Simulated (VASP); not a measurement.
# CeO2 (Fm-3m) in VASP: a series of runs

The runs below take CeO2 through single point, with PBE.

Program: VASP 6.6.1. These are calculated values, not measurements. Logs are shortened: lines on timing, memory, paths and dates and some standing lists are left out, and cuts for length are marked.

## Step 1: The cell of the first run

It takes space group Fm-3m (No. 225, cubic). The conventional cell has a = 5.464 Å, b = 5.464 Å, c = 5.464 Å, α = 90.00°, β = 90.00°, γ = 90.00°. Within 3.1 Å of Ce (site symmetry m-3m) lie 8 O at 2.37 Å. O (site symmetry -43m) has 4 Ce at 2.37 Å and 6 O at 2.73 Å within 3.1 Å.

## Step 2: Single point, PBE

Contents of INCAR:

```
PREC = Accurate ; ENCUT = 600
EDIFF = 1E-6 ; ISMEAR = 0
SIGMA = 0.02 ; LREAL = False
LASPH = True ; NELM = 200
ALGO = Normal ; ISIF = 2
LWAVE = False ; LCHARG = False
GGA = PE ; NBANDS = 19
GGA_COMPAT = False ; LMAXMIX = 6
```

Contents of KPOINTS:

```
regular mesh
0
Gamma
  8 8 8
```

Contents of POSCAR:

```
CeO2
1.0
    0.0000000000      2.7320768365      2.7320768365
    2.7320768365      0.0000000000      2.7320768365
    2.7320768365      2.7320768365      0.0000000000
Ce O
1 2
Direct
    0.0000000000      0.0000000000      0.0000000000
    0.2500000000      0.2500000000      0.2500000000
    0.7500000000      0.7500000000      0.7500000000
```

Potentials or basis: VASP PAW PBE potentials, release 64 (Ce, O).

Started as:

```sh
cat potpaw_PBE.64/Ce/POTCAR potpaw_PBE.64/O/POTCAR > POTCAR
mpirun -np 1 vasp_std > vasp.out
```

OUTCAR:

```text
PREC = Accurate
   ENCUT = 600
   EDIFF = 1E-6
   ISMEAR = 0
   LREAL = False
   LASPH = True
   NELM = 200
   ISIF = 2
   GGA = PE

 ion  position               nearest neighbor table
   1  0.000  0.000  0.000-   3 2.37   3 2.37   3 2.37   2 2.37   3 2.37   2 2.37   2 2.37   2 2.37

   2  0.250  0.250  0.250-   1 2.37   1 2.37   1 2.37   1 2.37
   3  0.750  0.750  0.750-   1 2.37   1 2.37   1 2.37   1 2.37

  LATTYP: Found a face centered cubic cell.
 ALAT       =     5.4641536730

  Lattice vectors:

 A1 = (   0.0000000000,   2.7320768365,   2.7320768365)
 A2 = (   2.7320768365,   0.0000000000,   2.7320768365)
 A3 = (   2.7320768365,   2.7320768365,   0.0000000000)

Analysis of symmetry for initial positions (statically):
=====================================================================
 Subroutine PRICEL returns:
 Original cell was already a primitive cell.

 Routine SETGRP: Setting up the symmetry group for a
 face centered cubic supercell.

 Subroutine GETGRP returns: Found 48 space group operations
 (whereof 48 operations were pure point group operations)
 out of a pool of 48 trial point group operations.

The static configuration has the point symmetry O_h .

Analysis of symmetry for dynamics (positions and initial velocities):
=====================================================================
 Subroutine PRICEL returns:
 Original cell was already a primitive cell.

 Routine SETGRP: Setting up the symmetry group for a
 face centered cubic supercell.

 Subroutine GETGRP returns: Found 48 space group operations
 (whereof 48 operations were pure point group operations)
 out of a pool of 48 trial point group operations.

The dynamic configuration has the point symmetry O_h .

 Subroutine INISYM returns: Found 48 space group operations
 (whereof 48 operations are pure point group operations),
 and found     1 'primitive' translations

----------------------------------------------------------------------------------------

                                     Primitive cell

  volume of cell :      40.7858

  direct lattice vectors                    reciprocal lattice vectors
     0.000000000  2.732076837  2.732076837    -0.183010958  0.183010958  0.183010958
     2.732076837  0.000000000  2.732076837     0.183010958 -0.183010958  0.183010958
     2.732076837  2.732076837  0.000000000     0.183010958  0.183010958 -0.183010958

  length of vectors
     3.863740116  3.863740116  3.863740116     0.316984278  0.316984278  0.316984278

  position of ions in fractional coordinates (direct lattice)
     0.000000000  0.000000000  0.000000000
     0.250000000  0.250000000  0.250000000
     0.750000000  0.750000000  0.750000000

  ion indices of the primitive-cell ions
   primitive index   ion index
                 1           1
                 2           2
                 3           3

----------------------------------------------------------------------------------------

 KPOINTS: regular mesh

Automatic generation of k-mesh.
 Grid dimensions read from file:
 generate k-points for:    8    8    8

 Generating k-lattice:

  Cartesian coordinates                     Fractional coordinates (reciprocal lattice)
    -0.022876370  0.022876370  0.022876370     0.125000000  0.000000000  0.000000000
     0.022876370 -0.022876370  0.022876370     0.000000000  0.125000000  0.000000000
     0.022876370  0.022876370 -0.022876370     0.000000000  0.000000000  0.125000000

  Length of vectors
     0.039623035  0.039623035  0.039623035

  Shift w.r.t. Gamma in fractional coordinates (k-lattice)
     0.000000000  0.000000000  0.000000000

 Subroutine IBZKPT returns following result:
 ===========================================

 Found     29 irreducible k-points:

 Following reciprocal coordinates:
            Coordinates               Weight
  0.000000  0.000000  0.000000      1.000000
  0.125000  0.000000  0.000000      8.000000
  0.250000  0.000000  0.000000      8.000000
  0.375000  0.000000  0.000000      8.000000
  0.500000  0.000000  0.000000      4.000000
  0.125000  0.125000  0.000000      6.000000
[... 16 lines left out ...]
  0.500000  0.250000  0.125000     48.000000
 -0.375000  0.250000  0.125000     24.000000
 [... further k-points ...]
   k-points           NKPTS =     29   k-points in BZ     NKDIM =     29   number of bands    NBANDS=     19
   number of dos      NEDOS =    301   number of ions     NIONS =      3
   total plane-waves  NPLWV =  32768
   dimension x,y,z NGX =    32 NGY =   32 NGZ =   32
   dimension x,y,z NGXF=    64 NGYF=   64 NGZF=   64
   ions per type =               1   2
   NGX,Y,Z   is equivalent  to a cutoff of  13.77, 13.77, 13.77 a.u.
   NGXF,Y,Z  is equivalent  to a cutoff of  27.54, 27.54, 27.54 a.u.
 SYSTEM =  unknown system
   PREC   = accura    normal or accurate (medium, high low for compatibility)
   ISTART =      0    job   : 0-new  1-cont  2-samecut
   ICHARG =      2    charge: 1-file 2-atom 10-const
   ISPIN  =      1    spin polarized calculation?
   LNONCOLLINEAR =      F non collinear calculations
   LSORBIT =      F    spin-orbit coupling
   LASPH  =      T    aspherical Exc in radial PAW
   ENCUT  =  600.0 eV  44.10 Ry    6.64 a.u.   7.72  7.72  7.72*2*pi/ulx,y,z
   NELM   =    200;   NELMIN=  2; NELMDL= -5     # of ELM steps
   EDIFF  = 0.1E-05   stopping-criterion for ELM
   LREAL  =      F    real-space projection
   EDIFFG = 0.1E-04   stopping-criterion for IOM
   NSW    =      0    number of steps for IOM
   IBRION =     -1    ionic relax: 0-MD 1-quasi-New 2-CG
   NFREE  =      0    steps in history (QN), initial steepest desc. (CG)
   ISIF   =      2    stress and relaxation
   ISYM   =      2    0-nonsym 1-usesym 2-fastsym
   POTIM  = 0.5000    time-step for ionic-motion
   TEBEG  =    0.0;   TEEND  =   0.0 temperature during run
   PSTRESS=    0.0 pullay stress
   NELECT =      24.0000    total number of electrons
   NUPDOWN=      -1.0000    fix difference up-down
   EMIN   =  10.00;   EMAX   =-10.00  energy-range for DOS
   EFERMI =   0.00;   METHOD = LEGACY
   ISMEAR =     0;   SIGMA  =   0.02  broadening in eV -4-tet -1-fermi 0-gaus
   EFERMI_NEDOS =   21; number of points for ismear=-14 and -15
   IALGO  =     38    algorithm
   IMIX   =      4    mixing-type and parameters
     AMIX     =   0.40;   BMIX     =  1.00
     AMIX_MAG =   1.60;   BMIX_MAG =  1.00
  volume/ion in A,a.u.               =      13.60        91.75
  Fermi-wavevector in a.u.,A,eV,Ry     =   1.371858  2.592435 25.606070  1.881993
  Thomas-Fermi vector in A             =   2.497517
   LORBIT       =      0    0 simple, 1 ext, 2 COOP (PROOUT), +10 PAW based schemes
   GGA     = PE    functional components
   LHFCALC =     F    Hartree Fock is set to
   AEXX    =    0.0000 exact exchange contribution
   IVDW    =     0    specifies the selected vdW correction
   LEPSILON=     F    determine dielectric tensor
   LRPA    =     F    only Hartree local field effects (RPA)
 non-spin polarized calculation
 Gauss-broadening in eV      SIGMA  =   0.02
  energy-cutoff  :      600.00
  volume of cell :       40.79
 maximum number of plane-waves:      1380
   NGX = 15   NGY = 15   NGZ = 15

 number of electron      23.9999993 magnetization

 Free energy of the ion-electron system (eV)
  ---------------------------------------------------
  ext. energy  EPLUGINS =         0.00000000
  ---------------------------------------------------
  free energy    TOTEN  =       -26.23504951 eV

  energy without entropy =      -26.23504951  energy(sigma->0) =      -26.23504951

 E-fermi :   5.2232     XC(G=0): -11.1672

 val. band max:        5.0389474993   @ k =  -0.2500   0.2500   0.0000
 cond. band min:       6.9054548773   @ k =   0.5000   0.0000   0.0000
 fundamental gap:      1.8665073780
 Fermi energy:         5.2232045314

 k-point     1 :       0.0000    0.0000    0.0000
  band No.  band energies     occupation
      1     -27.4333      2.00000
      2     -11.2259      2.00000
      3     -10.2781      2.00000
      4      -9.6102      2.00000
      5      -9.6102      2.00000
      6      -9.6102      2.00000
[... 11 lines left out ...]
     18       7.8425      0.00000
     19       7.8425      0.00000

 k-point     2 :       0.1250    0.0000    0.0000
  band No.  band energies     occupation
      1     -27.4071      2.00000
      2     -11.7319      2.00000
      3     -10.3960      2.00000
      4      -9.6437      2.00000
      5      -9.6437      2.00000
      6      -9.0745      2.00000
[... 11 lines left out ...]
     18       7.7560      0.00000
     19       7.7560      0.00000

 k-point     3 :       0.2500    0.0000    0.0000
  band No.  band energies     occupation
      1     -27.3428      2.00000
      2     -12.4895      2.00000
      3     -10.6888      2.00000
      4      -9.7224      2.00000
      5      -9.7224      2.00000
      6      -8.1999      2.00000
[... 11 lines left out ...]
     18       7.6569      0.00000
     19       7.6569      0.00000

 k-point     4 :       0.3750    0.0000    0.0000
  band No.  band energies     occupation
      1     -27.2769      2.00000
      2     -13.0429      2.00000
      3     -10.9521      2.00000
      4      -9.7983      2.00000
      5      -9.7983      2.00000
      6      -7.5134      2.00000
[... 11 lines left out ...]
     18       7.6651      0.00000
     19       7.6858      0.00000

 k-point     5 :       0.5000    0.0000    0.0000
  band No.  band energies     occupation
      1     -27.2492      2.00000
      2     -13.2435      2.00000
      3     -11.0533      2.00000
      4      -9.8291      2.00000
      5      -9.8291      2.00000
      6      -7.2537      2.00000
[... 11 lines left out ...]
     18       7.6936      0.00000
     19       7.7658      0.00000

 k-point     6 :       0.1250    0.1250    0.0000
  band No.  band energies     occupation
      1     -27.3984      2.00000
      2     -11.8578      2.00000
      3     -10.3944      2.00000
      4      -9.6958      2.00000
      5      -9.6958      2.00000
      6      -8.8981      2.00000
[... 11 lines left out ...]
     18       7.7693      0.00000
     19       7.7693      0.00000

 k-point     7 :       0.2500    0.1250    0.0000
  band No.  band energies     occupation
      1     -27.3467      2.00000
      2     -12.4160      2.00000
      3     -10.7753      2.00000
      4      -9.7865      2.00000
      5      -9.5442      2.00000
      6      -8.2931      2.00000
[... 11 lines left out ...]
     18       7.6059      0.00000
     19       7.6782      0.00000

 k-point     8 :       0.3750    0.1250    0.0000
  band No.  band energies     occupation
      1     -27.2811      2.00000
      2     -12.9115      2.00000
      3     -11.2792      2.00000
      4      -9.8615      2.00000
      5      -9.3384      2.00000
      6      -7.7202      2.00000
[... 256 lines left out ...]
 k-point    20 :      -0.3750    0.3750    0.0000
  band No.  band energies     occupation
      1     -27.1926      2.00000
      2     -13.1676      2.00000
      3     -12.2241      2.00000
      4     -10.0514      2.00000
      5      -8.8012      2.00000
      6      -7.2445      2.00000
[... 11 lines left out ...]
     18       7.4611      0.00000
     19       8.0423      0.00000

 k-point    21 :       0.5000    0.5000    0.0000
  band No.  band energies     occupation
      1     -27.1875      2.00000
      2     -13.5636      2.00000
      3     -10.9918      2.00000
      4     -10.1546      2.00000
      5     -10.1546      2.00000
      6      -6.6119      2.00000
[... 11 lines left out ...]
     18       7.5097      0.00000
     19       8.1225      0.00000

 k-point    22 :       0.3750    0.2500    0.1250
  band No.  band energies     occupation
      1     -27.2942      2.00000
      2     -12.7679      2.00000
      3     -11.3173      2.00000
      4      -9.8385      2.00000
      5      -9.2351      2.00000
      6      -7.9091      2.00000
[... 11 lines left out ...]
     18       7.5039      0.00000
     19       7.6453      0.00000

 k-point    23 :       0.5000    0.2500    0.1250
  band No.  band energies     occupation
      1     -27.2408      2.00000
      2     -12.9795      2.00000
      3     -11.9145      2.00000
      4      -9.9253      2.00000
      5      -8.7913      2.00000
      6      -7.6855      2.00000
[... 11 lines left out ...]
     18       7.4922      0.00000
     19       7.7897      0.00000

 k-point    24 :      -0.3750    0.2500    0.1250
  band No.  band energies     occupation
      1     -27.2184      2.00000
      2     -13.0328      2.00000
      3     -12.1616      2.00000
      4      -9.9639      2.00000
      5      -8.6176      2.00000
      6      -7.6074      2.00000
[... 11 lines left out ...]
     18       7.4870      0.00000
     19       7.8804      0.00000

 [... further k-points ...]

------------------------ aborting loop because EDIFF is reached ----------------------------------------

  FORCE on cell =-STRESS in cart. coord.  units (eV):
  Direction    XX          YY          ZZ          XY          YZ          ZX
  --------------------------------------------------------------------------------------
  -------------------------------------------------------------------------------------
  Total       -0.0279291     -0.0279291     -0.0279291      0.0000000     -0.0000000      0.0000000
  in kB       -1.0971336     -1.0971336     -1.0971336      0.0000000     -0.0000000      0.0000000
  external PRESSURE =      -1.0971336 kB  Pullay stress =       0.0000000 kB

 VOLUME and BASIS-vectors are now :
 -----------------------------------------------------------------------------
  energy-cutoff  :      600.00
  volume of cell :       40.79
      direct lattice vectors                 reciprocal lattice vectors
     0.000000000  2.732076837  2.732076837    -0.183010958  0.183010958  0.183010958
     2.732076837  0.000000000  2.732076837     0.183010958 -0.183010958  0.183010958
     2.732076837  2.732076837  0.000000000     0.183010958  0.183010958 -0.183010958

 POSITION                                       TOTAL-FORCE (eV/Angst)
 -----------------------------------------------------------------------------------
      0.00000      0.00000      0.00000         0.000000      0.000000     -0.000000
      1.36604      1.36604      1.36604         0.000000     -0.000000      0.000000
      4.09812      4.09812      4.09812        -0.000000      0.000000     -0.000000
 -----------------------------------------------------------------------------------
    total drift:                                0.000000     -0.000000      0.000000

  FREE ENERGIE OF THE ION-ELECTRON SYSTEM (eV)
  ---------------------------------------------------
  free  energy   TOTEN  =       -26.2350495149 eV

  energy  without entropy=      -26.2350495149  energy(sigma->0) =      -26.23504951
```

Run time: 22 s. Hardware: 1 thread of Intel Xeon 8481C, shared host; peak memory 0.2 GiB.

Results:

```yaml
Free_energy: -26.2350 eV
Pressure: -0.1 GPa
Band_gap_on_the_k_mesh: 1.87 eV (least direct gap 1.97 eV)
```

Levels at points of the mesh, in eV from the valence-band top:
| k point | band 8 | band 9 | band 10 | band 11 | band 12 | band 13 | band 14 | band 15 | band 16 | band 17 |
| --- | --- | --- | --- | --- | --- | --- | --- | --- | --- | --- |
| (0.00, 0.00, 0.00) | -3.70 | -3.70 | -0.57 | -0.57 | -0.57 | 2.17 | 2.17 | 2.17 | 2.40 | 2.80 |
| (0.50, 0.00, 0.00) | -2.85 | -1.25 | -1.18 | -0.78 | -0.78 | 1.87 | 2.04 | 2.04 | 2.18 | 2.65 |
| (0.50, 0.50, 0.00) | -1.19 | -1.19 | -0.73 | -0.73 | -0.58 | 1.91 | 1.99 | 1.99 | 2.15 | 2.47 |

Caveat: spin-orbit coupling is left out, which moves the levels of the heavy elements.

## Step 3: Single point, PBE

Contents of INCAR:

```
SYSTEM = CeO2
PREC     = Accurate       ! precision mode
ENCUT    = 600            ! plane-wave cutoff, eV
EDIFF    = 1E-6           ! SCF threshold, eV
ISMEAR   = 0              ! smearing method
SIGMA    = 0.02           ! smearing width, eV
LREAL    = .FALSE.        ! projectors in reciprocal space
LASPH    = .TRUE.         ! aspherical terms in the spheres
NELM     = 200            ! most SCF steps
ALGO     = Normal         ! electronic algorithm
ISIF     = 2              ! what is computed and relaxed
LWAVE    = .FALSE.        ! write WAVECAR
LCHARG   = .TRUE.         ! write CHGCAR
GGA      = PE             ! functional
LELF     = .TRUE.         ! ELF
LVHAR    = .TRUE.       
NBANDS   = 19             ! bands
GGA_COMPAT= .FALSE.      
LMAXMIX  = 6              ! l up to which the mixer works
```

Contents of KPOINTS:

```
Automatic mesh
0
G
  10 10 10
  0 0 0
```

POSCAR is that of step 2.

Potentials or basis: VASP PAW PBE potentials, release 64 (Ce, O).

Started as:

```sh
cat potpaw_PBE.64/Ce/POTCAR potpaw_PBE.64/O/POTCAR > POTCAR
mpirun -np 1 vasp_std > vasp.out
```

It took 48 s on 1 thread of Intel Xeon 8481C, shared host; peak memory 0.22 GiB.

Results (log left out):

| Quantity | Value |
| --- | --- |
| Free energy | -26.2350 eV |
| Pressure | -0.1 GPa |
| Band gap on the k mesh | 1.89 eV (least direct gap 1.95 eV) |

Levels at points of the mesh, in eV from the valence-band top:
```tsv
k point	band 8	band 9	band 10	band 11	band 12	band 13	band 14	band 15	band 16	band 17
(0.00, 0.00, 0.00)	-3.69	-3.69	-0.55	-0.55	-0.55	2.19	2.19	2.19	2.42	2.82
(0.50, 0.00, 0.00)	-2.83	-1.23	-1.16	-0.76	-0.76	1.89	2.06	2.06	2.20	2.67
(0.50, 0.50, 0.00)	-1.17	-1.17	-0.72	-0.72	-0.56	1.92	2.01	2.01	2.17	2.49
```

Caveat: spin-orbit coupling is left out, which moves the levels of the heavy elements. A k mesh can miss the band edges.
